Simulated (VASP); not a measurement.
# WC in VASP: single point with PBE+D3(BJ)

Aim: the single point of WC with PBE+D3(BJ).

Program: VASP 6.6.1. These are calculated values, not measurements. Logs are shortened: lines on timing, memory, paths and dates and some standing lists are left out, and cuts for length are marked.

## (1) The cell of the first run

The cell holds a slab with vacuum, 24 atoms: a = 5.665 Å, b = 5.804 Å, c = 25.939 Å, α = 90.00°, β = 90.00°, γ = 90.00°.

## (2) Single point, PBE+D3(BJ)

INCAR reads:

```
PREC = Accurate
ENCUT = 520
EDIFF = 1E-6
ISMEAR = 0
SIGMA = 0.1
LREAL = Auto
LASPH = True
NELM = 100
ALGO = Normal
ISIF = 2
LWAVE = False
LCHARG = False
LDIPOL = True
IDIPOL = 3
DIPOL = 0.5 0.5 0.422
GGA = PE
IVDW = 12
NBANDS = 126
```

KPOINTS reads:

```
regular mesh
0
Gamma
  4 3 1
```

POSCAR reads:

```
WC
1.0
    5.6653313018      0.0000000000      0.0000000000
    0.0000000000      5.8038113749      0.0000000000
    0.0000000000      0.0000000000     25.9385561044
C W
12 12
Direct
    0.2500000000      0.0000000000      0.3084211769
    0.2500000000      0.5000000000      0.3084211769
    0.7500000000      0.0000000000      0.3084211769
    0.7500000000      0.5000000000      0.3084211769
    0.2500000000      0.7500000000      0.4053087613
    0.2500000000      0.2500000000      0.4053087613
    0.7500000000      0.7500000000      0.4053087613
    0.7500000000      0.2500000000      0.4053087613
    0.2500047166      0.4999155858      0.5031932198
    0.2499757438     -0.0000669478      0.5031458463
    0.7499608388      0.4997955686      0.5033807537
    0.7500098984      0.0000418501      0.5033249950
    0.0000000000      0.7500000000      0.3407170384
    0.0000000000      0.2500000000      0.3407170384
    0.5000000000      0.7500000000      0.3407170384
    0.5000000000      0.2500000000      0.3407170384
   -0.0000540219      0.4999128192      0.4380331671
   -0.0000546042      0.0001719111      0.4379929889
    0.5000455667      0.4998442660      0.4380189157
    0.5000501892      0.0000980651      0.4380130880
    0.0006473851      0.2500399687      0.5334819626
    0.0000752278      0.7502289018      0.5333320981
    0.4992852571      0.2494843437      0.5334908606
    0.4999210011      0.7498649225      0.5333186158
```

Potentials or basis: VASP PAW PBE potentials, release 64 (C, W_sv).

Command:

```console
cat potpaw_PBE.64/C/POTCAR potpaw_PBE.64/W_sv/POTCAR > POTCAR
mpirun -np 1 vasp_std > vasp.out
```

OUTCAR:

```text
PREC = Accurate
   ENCUT = 520
   EDIFF = 1E-6
   ISMEAR = 0
   LREAL = Auto
   LASPH = True
   NELM = 100
   ISIF = 2
   GGA = PE
   IVDW = 12
 IVDW          = 12

 ion  position               nearest neighbor table
   1  0.250  0.000  0.308-  13 2.19  14 2.19  15 2.19  16 2.19
   2  0.250  0.500  0.308-  13 2.19  14 2.19  15 2.19  16 2.19
   3  0.750  0.000  0.308-  13 2.19  14 2.19  15 2.19  16 2.19
   4  0.750  0.500  0.308-  13 2.19  14 2.19  15 2.19  16 2.19
   5  0.250  0.750  0.405-  13 2.19  15 2.19  20 2.20  18 2.20  17 2.20  19 2.20
   6  0.250  0.250  0.405-  14 2.19  16 2.19  18 2.20  19 2.20  20 2.20  17 2.20
   7  0.750  0.750  0.405-  13 2.19  15 2.19  20 2.20  18 2.20  17 2.20  19 2.20
   8  0.750  0.250  0.405-  14 2.19  16 2.19  18 2.20  19 2.20  20 2.20  17 2.20
   9  0.250  0.500  0.503-  21 2.17  24 2.17  23 2.17  22 2.17  17 2.21  19 2.21
  10  0.250  1.000  0.503-  23 2.17  22 2.17  21 2.17  24 2.17  20 2.20  18 2.21
  11  0.750  0.500  0.503-  24 2.17  22 2.17  21 2.17  23 2.18  17 2.21  19 2.21
  12  0.750  0.000  0.503-  22 2.17  24 2.17  23 2.17  21 2.18  20 2.21  18 2.21
  13  0.000  0.750  0.341-   5 2.19   7 2.19   3 2.19   4 2.19   1 2.19   2 2.19  15 2.83  15 2.83
                            14 2.90  14 2.90  18 2.91  17 2.91
  14  0.000  0.250  0.341-   6 2.19   8 2.19   3 2.19   4 2.19   1 2.19   2 2.19  16 2.83  16 2.83
                            13 2.90  13 2.90  18 2.91  17 2.91
  15  0.500  0.750  0.341-   5 2.19   7 2.19   3 2.19   4 2.19   1 2.19   2 2.19  13 2.83  13 2.83
                            16 2.90  16 2.90  20 2.91  19 2.91
  16  0.500  0.250  0.341-   6 2.19   8 2.19   3 2.19   4 2.19   1 2.19   2 2.19  14 2.83  14 2.83
                            15 2.90  15 2.90  19 2.91  20 2.91
  17  1.000  0.500  0.438-   8 2.20   6 2.20   7 2.20   5 2.20   9 2.21  11 2.21  19 2.83  19 2.83
                            22 2.87  21 2.87  18 2.90  18 2.90  14 2.91  13 2.91
  18  1.000  0.000  0.438-   8 2.20   6 2.20   7 2.20   5 2.20  10 2.21  12 2.21  20 2.83  20 2.83
                            22 2.87  21 2.87  17 2.90  17 2.90  14 2.91  13 2.91
  19  0.500  0.500  0.438-   8 2.20   6 2.20   7 2.20   5 2.20   9 2.21  11 2.21  17 2.83  17 2.83
                            24 2.87  23 2.87  20 2.90  20 2.90  16 2.91  15 2.91
  20  0.500  0.000  0.438-   8 2.20   6 2.20   7 2.20   5 2.20  10 2.20  12 2.21  18 2.83  18 2.83
                            24 2.87  23 2.87  19 2.90  19 2.90  16 2.91  15 2.91
  21  0.001  0.250  0.533-   9 2.17  10 2.17  11 2.17  12 2.18  23 2.82  23 2.84  17 2.87  18 2.87
                            22 2.90  22 2.90
  22  0.000  0.750  0.533-  12 2.17  10 2.17  11 2.17   9 2.17  24 2.83  24 2.83  18 2.87  17 2.87
                            21 2.90  21 2.90
  23  0.499  0.249  0.533-  10 2.17   9 2.17  12 2.17  11 2.18  21 2.82  21 2.84  20 2.87  19 2.87
                            24 2.90  24 2.90
  24  0.500  0.750  0.533-  11 2.17   9 2.17  12 2.17  10 2.17  22 2.83  22 2.83  19 2.87  20 2.87
                            23 2.90  23 2.90

  LATTYP: Found a simple orthorhombic cell.
 ALAT       =     5.6653313018
 B/A-ratio  =     1.0244434201
 C/A-ratio  =     4.5784711825

  Lattice vectors:

 A1 = (   5.6653313018,   0.0000000000,   0.0000000000)
 A2 = (   0.0000000000,   5.8038113749,   0.0000000000)
 A3 = (   0.0000000000,   0.0000000000,  25.9385561044)

Analysis of symmetry for initial positions (statically):
=====================================================================
 Subroutine PRICEL returns:
 Original cell was already a primitive cell.

 Routine SETGRP: Setting up the symmetry group for a
 simple orthorhombic supercell.

 Subroutine GETGRP returns: Found  1 space group operations
 (whereof  1 operations were pure point group operations)
 out of a pool of  8 trial point group operations.

The static configuration has the point symmetry C_1 .

Analysis of symmetry for dynamics (positions and initial velocities):
=====================================================================
 Subroutine PRICEL returns:
 Original cell was already a primitive cell.

 Routine SETGRP: Setting up the symmetry group for a
 simple orthorhombic supercell.

 Subroutine GETGRP returns: Found  1 space group operations
 (whereof  1 operations were pure point group operations)
 out of a pool of  8 trial point group operations.

The dynamic configuration has the point symmetry C_1 .

 Subroutine INISYM returns: Found  1 space group operations
 (whereof  1 operations are pure point group operations),
 and found     1 'primitive' translations

----------------------------------------------------------------------------------------

                                     Primitive cell

  volume of cell :     852.8731

  direct lattice vectors                    reciprocal lattice vectors
     5.665331302  0.000000000  0.000000000     0.176512184  0.000000000  0.000000000
     0.000000000  5.803811375  0.000000000     0.000000000  0.172300569  0.000000000
     0.000000000  0.000000000 25.938556104     0.000000000  0.000000000  0.038552647

  length of vectors
     5.665331302  5.803811375 25.938556104     0.176512184  0.172300569  0.038552647

  position of ions in fractional coordinates (direct lattice)
     0.250000000  0.000000000  0.308421177
     0.250000000  0.500000000  0.308421177
     0.750000000  0.000000000  0.308421177
     0.750000000  0.500000000  0.308421177
     0.250000000  0.750000000  0.405308761
     0.250000000  0.250000000  0.405308761
[... 16 lines left out ...]
     0.499285257  0.249484344  0.533490861
     0.499921001  0.749864923  0.533318616

  ion indices of the primitive-cell ions
   primitive index   ion index
                 1           1
                 2           2
                 3           3
                 4           4
                 5           5
                 6           6
[... 16 lines left out ...]
                23          23
                24          24

----------------------------------------------------------------------------------------

 KPOINTS: regular mesh

Automatic generation of k-mesh.
 Grid dimensions read from file:
 generate k-points for:    4    3    1

 Generating k-lattice:

  Cartesian coordinates                     Fractional coordinates (reciprocal lattice)
     0.044128046  0.000000000  0.000000000     0.250000000  0.000000000  0.000000000
     0.000000000  0.057433523  0.000000000     0.000000000  0.333333333  0.000000000
     0.000000000  0.000000000  0.038552647     0.000000000  0.000000000  1.000000000

  Length of vectors
     0.044128046  0.057433523  0.038552647

  Shift w.r.t. Gamma in fractional coordinates (k-lattice)
     0.000000000  0.000000000  0.000000000

 Subroutine IBZKPT returns following result:
 ===========================================

 Found      7 irreducible k-points:

 Following reciprocal coordinates:
            Coordinates               Weight
  0.000000  0.000000  0.000000      1.000000
  0.250000  0.000000  0.000000      2.000000
  0.500000  0.000000  0.000000      1.000000
  0.000000  0.333333  0.000000      2.000000
  0.250000  0.333333  0.000000      2.000000
  0.250000 -0.333333  0.000000      2.000000
  0.500000  0.333333  0.000000      2.000000
   k-points           NKPTS =      7   k-points in BZ     NKDIM =      7   number of bands    NBANDS=    126
   number of dos      NEDOS =    301   number of ions     NIONS =     24
   total plane-waves  NPLWV = 395136
   dimension x,y,z NGX =    42 NGY =   48 NGZ =  196
   dimension x,y,z NGXF=    84 NGYF=   96 NGZF=  392
   ions per type =              12  12
   NGX,Y,Z   is equivalent  to a cutoff of  12.32, 13.75, 12.56 a.u.
   NGXF,Y,Z  is equivalent  to a cutoff of  24.65, 27.50, 25.12 a.u.
 SYSTEM =  unknown system
   PREC   = accura    normal or accurate (medium, high low for compatibility)
   ISTART =      0    job   : 0-new  1-cont  2-samecut
   ICHARG =      2    charge: 1-file 2-atom 10-const
   ISPIN  =      1    spin polarized calculation?
   LNONCOLLINEAR =      F non collinear calculations
   LSORBIT =      F    spin-orbit coupling
   LASPH  =      T    aspherical Exc in radial PAW
   ENCUT  =  520.0 eV  38.22 Ry    6.18 a.u.  10.53 10.79 48.23*2*pi/ulx,y,z
   NELM   =    100;   NELMIN=  2; NELMDL= -5     # of ELM steps
   EDIFF  = 0.1E-05   stopping-criterion for ELM
   LREAL  =      T    real-space projection
   EDIFFG = 0.1E-04   stopping-criterion for IOM
   NSW    =      0    number of steps for IOM
   IBRION =     -1    ionic relax: 0-MD 1-quasi-New 2-CG
   NFREE  =      0    steps in history (QN), initial steepest desc. (CG)
   ISIF   =      2    stress and relaxation
   ISYM   =      2    0-nonsym 1-usesym 2-fastsym
   POTIM  = 0.5000    time-step for ionic-motion
   TEBEG  =    0.0;   TEEND  =   0.0 temperature during run
   PSTRESS=    0.0 pullay stress
   NELECT =     216.0000    total number of electrons
   NUPDOWN=      -1.0000    fix difference up-down
   EMIN   =  10.00;   EMAX   =-10.00  energy-range for DOS
   EFERMI =   0.00;   METHOD = LEGACY
   ISMEAR =     0;   SIGMA  =   0.10  broadening in eV -4-tet -1-fermi 0-gaus
   EFERMI_NEDOS =   21; number of points for ismear=-14 and -15
   IALGO  =     38    algorithm
   IMIX   =      4    mixing-type and parameters
     AMIX     =   0.40;   BMIX     =  1.00
     AMIX_MAG =   1.60;   BMIX_MAG =  1.00
  volume/ion in A,a.u.               =      35.54       239.81
  Fermi-wavevector in a.u.,A,eV,Ry     =   1.035773  1.957327 14.596682  1.072826
  Thomas-Fermi vector in A             =   2.170132
   LORBIT       =      0    0 simple, 1 ext, 2 COOP (PROOUT), +10 PAW based schemes
   GGA     = PE    functional components
   LHFCALC =     F    Hartree Fock is set to
   AEXX    =    0.0000 exact exchange contribution
   IVDW    =    12    specifies the selected vdW correction
   LEPSILON=     F    determine dielectric tensor
   LRPA    =     F    only Hartree local field effects (RPA)
 non-spin polarized calculation
 Gauss-broadening in eV      SIGMA  =   0.10
  energy-cutoff  :      520.00
  volume of cell :      852.87
 maximum number of plane-waves:     23002
   NGX = 21   NGY = 21   NGZ = 97

 dipolmoment           0.000000      0.000000      1.242353 electrons x Angstroem

 number of electron     216.0000003 magnetization

 dipolmoment           0.000000      0.000000     -0.107642 electrons x Angstroem

 Free energy of the ion-electron system (eV)
  ---------------------------------------------------
  ext. energy  EPLUGINS =         0.00000000
  ---------------------------------------------------
  free energy    TOTEN  =      -253.31660278 eV

  energy without entropy =     -253.23017439  energy(sigma->0) =     -253.27338858

 E-fermi :  -0.6496     XC(G=0):  -4.8365

 val. band max:       -0.6530887761   @ k =   0.2500   0.3333   0.0000
 cond. band min:      -0.6472319088   @ k =   0.0000   0.3333   0.0000
 fundamental gap:      0.0058568673
 Fermi energy:        -0.6496487899

 k-point     1 :       0.0000    0.0000    0.0000
  band No.  band energies     occupation
      1     -74.6843      2.00000
      2     -74.6509      2.00000
      3     -74.6495      2.00000
      4     -74.6435      2.00000
      5     -74.6183      2.00000
      6     -74.6122      2.00000
[... 112 lines left out ...]
    119       1.7454      0.00000
[... 737 lines left out ...]
    119       1.7120      0.00000
    120       1.7153      0.00000
 [bands above 120 left out]

------------------------ aborting loop because EDIFF is reached ----------------------------------------

 vacuum level on the upper side and lower side of the slab       (xc-potential included)        -0.426         0.160

 Edisp (eV)   -7.67651

 E8    (eV) :    -3.6458

  FORCE on cell =-STRESS in cart. coord.  units (eV):
  Direction    XX          YY          ZZ          XY          YZ          ZX
  --------------------------------------------------------------------------------------
  -------------------------------------------------------------------------------------
  Total     -16.27465   -14.67157    -7.56546    -0.00015     0.02582     0.00584
  in kB     -30.57298   -27.56149   -14.21221    -0.00028     0.04850     0.01097
  external pressure =      -24.12 kB  Pullay stress =        0.00 kB

 VOLUME and BASIS-vectors are now :
 -----------------------------------------------------------------------------
  energy-cutoff  :      520.00
  volume of cell :      852.87
      direct lattice vectors                 reciprocal lattice vectors
     5.665331302  0.000000000  0.000000000     0.176512184  0.000000000  0.000000000
     0.000000000  5.803811375  0.000000000     0.000000000  0.172300569  0.000000000
     0.000000000  0.000000000 25.938556104     0.000000000  0.000000000  0.038552647

 POSITION                                       TOTAL-FORCE (eV/Angst)
 -----------------------------------------------------------------------------------
      1.41633      0.00000      8.00000        -0.000007      0.000904      2.489730
      1.41633      2.90191      8.00000        -0.000049     -0.000551      2.490415
      4.24900      0.00000      8.00000        -0.000104      0.000870      2.489341
      4.24900      2.90191      8.00000        -0.000051     -0.000561      2.489935
      1.41633      4.35286     10.51312        -0.000191     -0.001808     -0.016824
      1.41633      1.45095     10.51312         0.000001      0.002912     -0.018646
[... 16 lines left out ...]
      2.82862      1.44796     13.83798         0.044447      0.024821      0.034028
      2.83222      4.35207     13.83351        -0.011267      0.008174      0.061514
 -----------------------------------------------------------------------------------
    total drift:                                0.001310     -0.002890     -0.010801

  FREE ENERGIE OF THE ION-ELECTRON SYSTEM (eV)
  ---------------------------------------------------
  free  energy   TOTEN  =      -260.9931086669 eV

  energy  without entropy=     -260.9066802746  energy(sigma->0) =     -260.94989447

 vacuum level on the upper side and lower side of the slab         4.559         5.161
```

Run time: 78 min. Hardware: 1 thread of Intel Xeon 8259CL, shared host; peak memory 1 GiB.

What came out:

* Free energy: -260.9931 eV
* Largest force: 2.546 eV/Å
* Band gap on the k mesh: zero (bands 108 and 109 overlap by 0.68 eV)
* Dispersion energy per atom: -0.320 eV

Forces in eV/Å, atoms in the order of the input:
```
C    0.000  0.001  2.490
C    0.000 -0.001  2.490
C    0.000  0.001  2.489
C    0.000 -0.001  2.490
C    0.000 -0.002 -0.017
C    0.000  0.003 -0.019
C    0.000 -0.002 -0.010
C    0.000  0.003 -0.013
C    0.001 -0.001  0.031
C   -0.002  0.001  0.032
C    0.001 -0.013  0.015
C    0.001  0.013  0.019
W    0.001  0.000 -2.537
W    0.000  0.000 -2.546
W   -0.001 -0.001 -2.536
W    0.000  0.000 -2.546
W    0.002  0.016 -0.010
W    0.004 -0.023  0.002
W   -0.003  0.016  0.001
W   -0.004 -0.022 -0.013
W   -0.042 -0.010  0.036
W    0.010 -0.013  0.057
W    0.044  0.025  0.034
W   -0.011  0.008  0.062
```

Caveat: the k points lie up to 0.36 Å⁻¹ apart, too coarse for converged energies and pressures of a metal; spin-orbit coupling is left out, which moves the levels of the heavy elements.
